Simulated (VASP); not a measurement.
# Tl2Sb2Pt (Immm) in VASP: further runs

Tl2Sb2Pt is run at these levels: PBEsol, r2SCAN+rVV10; tasks: single point.

All numbers are computed with VASP 6.6.1; they aren't measurements. Logs are shortened: lines on timing, memory, paths and dates and some standing lists are left out, and cuts for length are marked.

## (1) The cell of the first run

The structure is orthorhombic, space group Immm (No. 71). Conventional cell: a = 4.163 Å, b = 6.560 Å, c = 9.932 Å, α = 90.00°, β = 90.00°, γ = 90.00°. Within 4.3 Å of Tl (site symmetry mm2) lie 6 Sb at 3.27 to 3.40 Å and 4 Pt at 3.52 to 3.91 Å and 7 Tl at 3.95 to 4.26 Å. Sb (site symmetry m2m) has 2 Pt at 2.65 Å and 2 Sb at 3.27 to 3.29 Å and 6 Tl at 3.27 to 3.40 Å within 3.5 Å. Within 3.6 Å of Pt (site symmetry mmm) lie 4 Sb at 2.65 Å and 4 Tl at 3.52 Å.

## (2) Single point, PBEsol

INCAR

```
ALGO = Normal
EDIFF = 1E-6
ENCUT = 500
GGA = PS
GGA_COMPAT = False
ISIF = 2
ISMEAR = -1
LASPH = True
LCHARG = True
LELF = True
LREAL = False
LVHAR = True
LWAVE = False
NBANDS = 31
NELM = 120
PREC = Accurate
SIGMA = 0.03
```

KPOINTS

```
k-points
0
Gamma
  6 6 6
```

POSCAR

```
Tl2Sb2Pt
1.0
   -2.0814480752      3.2799339179      4.9658708534
    2.0814480752     -3.2799339179      4.9658708534
    2.0814480752      3.2799339179     -4.9658708534
Tl Sb Pt
2 2 1
Direct
    0.2853918828      0.7853918828      0.5000000000
    0.7146081172      0.2146081172      0.5000000000
    0.7507994445      0.5000000000      0.2507994445
    0.2492005555      0.5000000000      0.7492005555
    0.0000000000      0.0000000000      0.0000000000
```

Potentials or basis: VASP PAW PBE potentials, release 64 (Tl_d, Sb, Pt).

Launch:

```sh
cat potpaw_PBE.64/Tl_d/POTCAR potpaw_PBE.64/Sb/POTCAR potpaw_PBE.64/Pt/POTCAR > POTCAR
mpirun -np 1 vasp_std > vasp.out
```

OUTCAR:

```text
EDIFF = 1E-6
   ENCUT = 500
   GGA = PS
   ISIF = 2
   ISMEAR = -1
   LASPH = True
   LREAL = False
   NELM = 120
   PREC = Accurate

 ion  position               nearest neighbor table
   1  0.285  0.785  0.500-   3 3.27   4 3.27   4 3.40   4 3.40   3 3.40   3 3.40   5 3.52   5 3.52
                             2 3.95   2 3.95   2 3.95   2 3.95
   2  0.715  0.215  0.500-   4 3.27   3 3.27   3 3.40   3 3.40   4 3.40   4 3.40   5 3.52   5 3.52
                             1 3.95   1 3.95   1 3.95   1 3.95
   3  0.751  0.500  0.251-   5 2.65   5 2.65   4 3.27   1 3.27   2 3.27   4 3.29   2 3.40   2 3.40
                             1 3.40   1 3.40
   4  0.249  0.500  0.749-   5 2.65   5 2.65   3 3.27   2 3.27   1 3.27   3 3.29   1 3.40   1 3.40
                             2 3.40   2 3.40
   5  0.000  0.000  0.000-   4 2.65   3 2.65   4 2.65   3 2.65   1 3.52   2 3.52   2 3.52   1 3.52

  LATTYP: Found a body centered orthorhombic cell.
 ALAT       =     4.1628961504
 B/A-ratio  =     1.5757942545
 C/A-ratio  =     2.3857769562

  Lattice vectors:

 A1 = (  -2.0814480752,   3.2799339179,   4.9658708534)
 A2 = (   2.0814480752,  -3.2799339179,   4.9658708534)
 A3 = (   2.0814480752,   3.2799339179,  -4.9658708534)

Analysis of symmetry for initial positions (statically):
=====================================================================
 Subroutine PRICEL returns:
 Original cell was already a primitive cell.

 Routine SETGRP: Setting up the symmetry group for a
 body centered orthorhombic supercell.

 Subroutine GETGRP returns: Found  8 space group operations
 (whereof  8 operations were pure point group operations)
 out of a pool of  8 trial point group operations.

The static configuration has the point symmetry D_2h.

Analysis of symmetry for dynamics (positions and initial velocities):
=====================================================================
 Subroutine PRICEL returns:
 Original cell was already a primitive cell.

 Routine SETGRP: Setting up the symmetry group for a
 body centered orthorhombic supercell.

 Subroutine GETGRP returns: Found  8 space group operations
 (whereof  8 operations were pure point group operations)
 out of a pool of  8 trial point group operations.

The dynamic configuration has the point symmetry D_2h.

 Subroutine INISYM returns: Found  8 space group operations
 (whereof  8 operations are pure point group operations),
 and found     1 'primitive' translations

----------------------------------------------------------------------------------------

                                     Primitive cell

  volume of cell :     135.6082

  direct lattice vectors                    reciprocal lattice vectors
    -2.081448075  3.279933918  4.965870853     0.000000000  0.152442096  0.100687274
     2.081448075 -3.279933918  4.965870853     0.240217378  0.000000000  0.100687274
     2.081448075  3.279933918 -4.965870853     0.240217378  0.152442096  0.000000000

  length of vectors
     6.304781196  6.304781196  6.304781196     0.182692418  0.260465576  0.284504800

  position of ions in fractional coordinates (direct lattice)
     0.285391883  0.785391883  0.500000000
     0.714608117  0.214608117  0.500000000
     0.750799444  0.500000000  0.250799444
     0.249200556  0.500000000  0.749200556
     0.000000000  0.000000000  0.000000000

  ion indices of the primitive-cell ions
   primitive index   ion index
                 1           1
                 2           2
                 3           3
                 4           4
                 5           5

----------------------------------------------------------------------------------------

 KPOINTS: k-points

Automatic generation of k-mesh.
 Grid dimensions read from file:
 generate k-points for:    6    6    6

 Generating k-lattice:

  Cartesian coordinates                     Fractional coordinates (reciprocal lattice)
     0.000000000  0.025407016  0.016781212     0.166666667 -0.000000000  0.000000000
     0.040036230  0.000000000  0.016781212    -0.000000000  0.166666667  0.000000000
     0.040036230  0.025407016  0.000000000    -0.000000000  0.000000000  0.166666667

  Length of vectors
     0.030448736  0.043410929  0.047417467

  Shift w.r.t. Gamma in fractional coordinates (k-lattice)
     0.000000000  0.000000000  0.000000000

 Subroutine IBZKPT returns following result:
 ===========================================

 Found     46 irreducible k-points:

 Following reciprocal coordinates:
            Coordinates               Weight
  0.000000  0.000000  0.000000      1.000000
  0.166667  0.000000 -0.000000      4.000000
  0.333333 -0.000000  0.000000      4.000000
  0.500000  0.000000 -0.000000      2.000000
 -0.000000  0.166667  0.000000      4.000000
  0.166667  0.166667  0.000000      8.000000
[... 16 lines left out ...]
 -0.166667  0.166667  0.166667      2.000000
  0.166667  0.333333  0.166667      4.000000
 [... further k-points ...]
   k-points           NKPTS =     46   k-points in BZ     NKDIM =     46   number of bands    NBANDS=     31
   number of dos      NEDOS =    301   number of ions     NIONS =      5
   total plane-waves  NPLWV = 110592
   dimension x,y,z NGX =    48 NGY =   48 NGZ =   48
   dimension x,y,z NGXF=    96 NGYF=   96 NGZF=   96
   ions per type =               2   2   1
   NGX,Y,Z   is equivalent  to a cutoff of  12.66, 12.66, 12.66 a.u.
   NGXF,Y,Z  is equivalent  to a cutoff of  25.31, 25.31, 25.31 a.u.
 SYSTEM =  unknown system
   PREC   = accura    normal or accurate (medium, high low for compatibility)
   ISTART =      0    job   : 0-new  1-cont  2-samecut
   ICHARG =      2    charge: 1-file 2-atom 10-const
   ISPIN  =      1    spin polarized calculation?
   LNONCOLLINEAR =      F non collinear calculations
   LSORBIT =      F    spin-orbit coupling
   LASPH  =      T    aspherical Exc in radial PAW
   ENCUT  =  500.0 eV  36.75 Ry    6.06 a.u.  11.50 11.50 11.50*2*pi/ulx,y,z
   NELM   =    120;   NELMIN=  2; NELMDL= -5     # of ELM steps
   EDIFF  = 0.1E-05   stopping-criterion for ELM
   LREAL  =      F    real-space projection
   EDIFFG = 0.1E-04   stopping-criterion for IOM
   NSW    =      0    number of steps for IOM
   IBRION =     -1    ionic relax: 0-MD 1-quasi-New 2-CG
   NFREE  =      0    steps in history (QN), initial steepest desc. (CG)
   ISIF   =      2    stress and relaxation
   ISYM   =      2    0-nonsym 1-usesym 2-fastsym
   POTIM  = 0.5000    time-step for ionic-motion
   TEBEG  =    0.0;   TEEND  =   0.0 temperature during run
   PSTRESS=    0.0 pullay stress
   NELECT =      46.0000    total number of electrons
   NUPDOWN=      -1.0000    fix difference up-down
   EMIN   =  10.00;   EMAX   =-10.00  energy-range for DOS
   EFERMI =   0.00;   METHOD = LEGACY
   ISMEAR =    -1;   SIGMA  =   0.03  broadening in eV -4-tet -1-fermi 0-gaus
   EFERMI_NEDOS =   21; number of points for ismear=-14 and -15
   IALGO  =     38    algorithm
   IMIX   =      4    mixing-type and parameters
     AMIX     =   0.40;   BMIX     =  1.00
     AMIX_MAG =   1.60;   BMIX_MAG =  1.00
  volume/ion in A,a.u.               =      27.12       183.03
  Fermi-wavevector in a.u.,A,eV,Ry     =   1.141735  2.157567 17.736002  1.303559
  Thomas-Fermi vector in A             =   2.278435
   LORBIT       =      0    0 simple, 1 ext, 2 COOP (PROOUT), +10 PAW based schemes
   GGA     = PS    functional components
   LHFCALC =     F    Hartree Fock is set to
   AEXX    =    0.0000 exact exchange contribution
   IVDW    =     0    specifies the selected vdW correction
   LEPSILON=     F    determine dielectric tensor
   LRPA    =     F    only Hartree local field effects (RPA)
 non-spin polarized calculation
  energy-cutoff  :      500.00
  volume of cell :      135.61
 maximum number of plane-waves:      3463
 NGX is ok and might be reduce to    48

 number of electron      46.0000001 magnetization

 Free energy of the ion-electron system (eV)
  ---------------------------------------------------
  ext. energy  EPLUGINS =         0.00000000
  ---------------------------------------------------
  free energy    TOTEN  =       -21.56577163 eV

  energy without entropy =      -21.55917288  energy(sigma->0) =      -21.56247225

 E-fermi :   6.6585     XC(G=0): -10.2965

 val. band max:        6.6255849706   @ k =   0.3333  -0.3333   0.1667
 cond. band min:       6.6587421999   @ k =   0.1667   0.1667   0.1667
 fundamental gap:      0.0331572292
 Fermi energy:         6.6585384807

 k-point     1 :       0.0000    0.0000    0.0000
  band No.  band energies     occupation
      1      -5.0375      2.00000
      2      -4.6739      2.00000
      3      -4.5206      2.00000
      4      -4.5053      2.00000
      5      -4.4546      2.00000
      6      -4.4341      2.00000
[... 23 lines left out ...]
     30      11.0644      0.00000
     31      12.2580      0.00000

 k-point     2 :       0.1667    0.0000   -0.0000
  band No.  band energies     occupation
      1      -4.9607      2.00000
      2      -4.6529      2.00000
      3      -4.5184      2.00000
      4      -4.4951      2.00000
      5      -4.4490      2.00000
      6      -4.4463      2.00000
[... 23 lines left out ...]
     30      11.7030      0.00000
     31      11.7793      0.00000

 k-point     3 :       0.3333   -0.0000    0.0000
  band No.  band energies     occupation
      1      -4.8291      2.00000
      2      -4.5827      2.00000
      3      -4.5165      2.00000
      4      -4.4748      2.00000
      5      -4.4701      2.00000
      6      -4.4498      2.00000
[... 23 lines left out ...]
     30      11.6175      0.00000
     31      12.6659      0.00000

 k-point     4 :       0.5000    0.0000   -0.0000
  band No.  band energies     occupation
      1      -4.7836      2.00000
      2      -4.5533      2.00000
      3      -4.4941      2.00000
      4      -4.4731      2.00000
      5      -4.4660      2.00000
      6      -4.4495      2.00000
[... 23 lines left out ...]
     30      11.1274      0.00000
     31      12.7641      0.00000

 k-point     5 :      -0.0000    0.1667    0.0000
  band No.  band energies     occupation
      1      -4.8935      2.00000
      2      -4.6616      2.00000
      3      -4.4922      2.00000
      4      -4.4921      2.00000
      5      -4.4758      2.00000
      6      -4.4365      2.00000
[... 23 lines left out ...]
     30      13.1407      0.00000
     31      13.1964      0.00000
[... 542 lines left out ...]
     30      11.8242      0.00000
     31      12.9895      0.00000

 k-point    22 :       0.3333    0.1667    0.1667
  band No.  band energies     occupation
      1      -4.6373      2.00000
      2      -4.6145      2.00000
      3      -4.5299      2.00000
      4      -4.5209      2.00000
      5      -4.4703      2.00000
      6      -4.4675      2.00000
[... 23 lines left out ...]
     30      11.8678      0.00000
     31      12.3421      0.00000

 k-point    23 :      -0.1667    0.1667    0.1667
  band No.  band energies     occupation
      1      -4.7491      2.00000
      2      -4.6505      2.00000
      3      -4.4947      2.00000
      4      -4.4734      2.00000
      5      -4.4638      2.00000
      6      -4.4613      2.00000
[... 23 lines left out ...]
     30      12.7772      0.00000
     31      13.4313      0.00000

 k-point    24 :       0.1667    0.3333    0.1667
  band No.  band energies     occupation
      1      -4.6718      2.00000
      2      -4.5802      2.00000
      3      -4.5470      2.00000
      4      -4.5018      2.00000
      5      -4.4810      2.00000
      6      -4.4660      2.00000
[... 23 lines left out ...]
     30      11.2552      0.00000
     31      11.3428      0.00000

 [... further k-points ...]
[... 5 lines left out ...]
  --------------------------------------------------------------------------------------
  -------------------------------------------------------------------------------------
  Total       -0.0641289     -0.0641403     -0.0542662      0.0000000      0.0000000      0.0000000
  in kB       -0.7576666     -0.7578014     -0.6411415      0.0000000      0.0000000      0.0000000
  external PRESSURE =      -0.7188698 kB  Pullay stress =       0.0000000 kB

 VOLUME and BASIS-vectors are now :
 -----------------------------------------------------------------------------
  energy-cutoff  :      500.00
  volume of cell :      135.61
      direct lattice vectors                 reciprocal lattice vectors
    -2.081448075  3.279933918  4.965870853     0.000000000  0.152442096  0.100687274
     2.081448075 -3.279933918  4.965870853     0.240217378  0.000000000  0.100687274
     2.081448075  3.279933918 -4.965870853     0.240217378  0.152442096  0.000000000

 POSITION                                       TOTAL-FORCE (eV/Angst)
 -----------------------------------------------------------------------------------
      2.08145      0.00000      2.83444        -0.000000      0.000000      0.004450
      0.00000      3.27993      2.13143         0.000000     -0.000000     -0.004450
      0.00000      1.64521      4.96587         0.000000     -0.010293     -0.000000
      2.08145      1.63472      0.00000         0.000000      0.010293     -0.000000
      0.00000      0.00000      0.00000         0.000000     -0.000000      0.000000
 -----------------------------------------------------------------------------------
    total drift:                               -0.000000     -0.000000      0.000000

  FREE ENERGIE OF THE ION-ELECTRON SYSTEM (eV)
  ---------------------------------------------------
  free  energy   TOTEN  =       -21.5657716308 eV

  energy  without entropy=      -21.5591728761  energy(sigma->0) =      -21.56247225
```

It took 3.3 min on 1 thread of Intel Xeon (Emerald Rapids), shared host; peak memory 0.43 GiB.

What came out:

```yaml
Free_energy: -21.5658 eV
Pressure: -0.1 GPa
Largest_force: 0.010 eV/Å
Band_gap_on_the_k_mesh: zero (bands 23 and 24 overlap by 1.73 eV)
```

Forces in eV/Å, atoms in the order of the input:
```
Tl   0.000  0.000  0.004
Tl   0.000  0.000 -0.004
Sb   0.000 -0.010  0.000
Sb   0.000  0.010  0.000
Pt   0.000  0.000  0.000
```

Levels at points of the mesh, in eV from the Fermi level:
| k point | band 19 | band 20 | band 21 | band 22 | band 23 | band 24 | band 25 | band 26 | band 27 | band 28 |
| --- | --- | --- | --- | --- | --- | --- | --- | --- | --- | --- |
| (0.00, 0.00, 0.00) | -2.60 | -2.31 | -1.55 | -0.89 | -0.74 | 2.54 | 2.62 | 3.20 | 3.79 | 4.03 |
| (0.50, 0.00, 0.00) | -2.22 | -1.88 | -0.75 | -0.41 | 0.20 | 0.76 | 1.68 | 2.75 | 2.84 | 3.50 |
| (0.00, 0.50, 0.00) | -2.47 | -2.47 | -2.29 | -1.98 | -0.98 | -0.32 | 1.17 | 1.94 | 2.29 | 3.41 |
| (0.50, 0.50, 0.00) | -2.75 | -2.29 | -2.11 | -1.77 | -0.38 | 0.58 | 1.58 | 1.71 | 1.90 | 3.50 |
| (0.50, 0.50, 0.50) | -2.36 | -1.45 | -1.30 | 0.83 | 0.90 | 1.29 | 2.51 | 3.33 | 3.37 | 3.85 |

Caveat: the PAW data sets were made with another functional, which shifts forces and pressure a little; spin-orbit coupling is left out, which moves the levels of the heavy elements.

## (3) Single point, r2SCAN+rVV10

This run uses another cell than the first one, of 27.85 Å³/atom.

POSCAR

```
Tl2Sb2Pt
1.0
   -2.0895711818      3.3282898747      5.0058857257
    2.0895711818     -3.3282898747      5.0058857257
    2.0895711818      3.3282898747     -5.0058857257
Tl Sb Pt
2 2 1
Direct
    0.2889392032      0.7889392032      0.5000000000
    0.7110607968      0.2110607968      0.5000000000
    0.7559974759      0.5000000000      0.2559974759
    0.2440025241      0.5000000000      0.7440025241
    0.0000000000      0.0000000000      0.0000000000
```

INCAR.step1

```
SYSTEM = Tl2Sb2Pt
PREC     = Accurate       ! precision mode
ENCUT    = 520            ! plane-wave cutoff, eV
ISMEAR   = -1             ! smearing method
SIGMA    = 0.03           ! smearing width, eV
LREAL    = .False.        ! projectors in reciprocal space
LASPH    = .True.         ! aspherical terms in the spheres
NELM     = 60             ! most SCF steps
NBANDS   = 31             ! bands
GGA      = PE             ! functional
ALGO     = Normal         ! electronic algorithm
EDIFF    = 1E-4           ! SCF threshold, eV
LWAVE    = .True.         ! write WAVECAR
LCHARG   = .False.        ! write CHGCAR
```

INCAR.step2

```
SYSTEM = Tl2Sb2Pt
PREC     = Accurate       ! precision mode
ENCUT    = 520            ! plane-wave cutoff, eV
EDIFF    = 1E-6           ! SCF threshold, eV
ISMEAR   = -1             ! smearing method
SIGMA    = 0.03           ! smearing width, eV
LREAL    = .False.        ! projectors in reciprocal space
LASPH    = .True.         ! aspherical terms in the spheres
NELM     = 60             ! most SCF steps
ALGO     = Normal         ! electronic algorithm
ISIF     = 2              ! what is computed and relaxed
LWAVE    = .False.        ! write WAVECAR
LCHARG   = .True.         ! write CHGCAR
METAGGA  = R2SCAN         ! meta-GGA
LMIXTAU  = .True.       
LUSE_VDW = .True.       
IVDW_NL  = 2            
BPARAM   = 11.95        
CPARAM   = 0.0093       
LELF     = .True.         ! ELF
LVHAR    = .True.       
NBANDS   = 31             ! bands
ISTART   = 1
```

KPOINTS

```
Automatic mesh
0
Gamma
  6 6 6
  0 0 0
```

Potentials or basis: VASP PAW PBE potentials, release 64 (Tl_d, Sb, Pt).

Launch:

```sh
cat potpaw_PBE.64/Tl_d/POTCAR potpaw_PBE.64/Sb/POTCAR potpaw_PBE.64/Pt/POTCAR > POTCAR
cp INCAR.step1 INCAR
mpirun -np 1 vasp_std > vasp.out
cp INCAR.step2 INCAR
mpirun -np 1 vasp_std > vasp.out
```

It took 11 min on 1 thread of Intel Xeon 8481C, shared host; peak memory 0.88 GiB.

Results (log left out):

| Quantity | Value |
| --- | --- |
| Free energy | -208.3991 eV |
| Pressure | 0.3 GPa |
| Largest force | 0.019 eV/Å |
| Band gap on the k mesh | zero (bands 23 and 24 overlap by 1.78 eV) |

Forces on the atoms (eV/Å):
```
Tl   0.000  0.000  0.006
Tl   0.000  0.000 -0.006
Sb   0.000 -0.019  0.000
Sb   0.000  0.019  0.000
Pt   0.000  0.000  0.000
```

Levels at points of the mesh, in eV from the Fermi level:
```tsv
k point	band 21	band 22	band 23	band 24	band 25	band 26
(0.00, 0.00, 0.00)	-1.66	-0.91	-0.77	2.62	2.77	3.47
(0.50, 0.00, 0.00)	-0.80	-0.49	0.30	0.78	1.89	2.97
(0.00, 0.50, 0.00)	-2.35	-2.04	-0.96	-0.36	1.41	2.15
(0.50, 0.50, 0.00)	-2.23	-1.77	-0.58	0.58	1.79	1.87
(0.50, 0.50, 0.50)	-1.31	0.85	1.11	1.22	2.76	3.32
```

Caveat: the PAW data sets were made with another functional, which shifts forces and pressure a little; spin-orbit coupling is left out, which moves the levels of the heavy elements.

The gap in the log of VASP goes by the Fermi energy; the results here count the filled bands.